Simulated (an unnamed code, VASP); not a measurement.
# One calculation of TaN, two programs

```xyz
16
Lattice="5.3811 3.1068 0.0000 -5.3811 3.1068 0.0000 0.0000 0.0000 25.6228" Properties=species:S:1:pos:R:3 pbc="T T T"
Ta    1.7937    1.0356   15.3755
Ta   -0.8549    2.5626   15.4298
Ta    4.4404    2.5659   15.4298
Ta    1.7956    4.1919   15.4298
Ta    2.6869    2.5806   17.9924
Ta    0.0000    4.1424   18.1685
Ta    0.0091    1.0366   17.9924
Ta   -2.6960    2.5964   17.9924
N     0.9100    2.6383   16.7079
N    -1.7576    4.1063   16.7079
N     3.5874    4.1424   16.6759
N    -4.5336    2.5757   16.7079
N     1.8049    4.1368   18.9607
N     4.4835    2.6015   18.9607
N    -0.9073    2.5820   18.9607
N     1.7937    1.0356   18.9440
```

Alike in both runs: task single point; functional PBE; dispersion D3(BJ); k mesh 6 × 6 × 1; occupations methfessel-paxton of order 1, width 0.1 eV; no spin polarisation.

```csv
,VASP,unnamed code
version,VASP 6.6.1,unnamed code
potentials or method,"VASP PAW PBE potentials, release 64 (Ta_pv, N)","scalar-relativistic, plane waves, PAW"
plane-wave cutoff (eV),520,420
valence electrons in the cell,128,144
```

|  | VASP | unnamed code | unnamed code less VASP |
| --- | --- | --- | --- |
| gap on the k mesh at the Fermi level (eV) | none | none | - |
| rms of the force components (eV/Å) | 0.216 | 0.207 | -0.0090 |

A gap of «none» marks a metal or a gap that the smearing closes. VASP's potentials hold 128 valence electrons a cell and the unnamed code's 144, so a difference there can come from the potentials and not from the codes.

Spin-orbit coupling is off throughout.

Time and hardware:

|  | VASP | unnamed code |
| --- | --- | --- |
| wall time | not given | 2.1 s |
| run on | 1 core | 4 threads |
| processor | virtual AMD Turin | AMD EPYC 7R13 (Zen 3) |
| GPUs | none | 1 NVIDIA H100 GPU |
| launch command | `mpirun -np 1 vasp_std > vasp.out` | not recorded |

Each time is that of a single run on a shared host, so it is rough. A time includes anything else that the run computed. The unnamed code was a development build. These times show the scale of the cost.
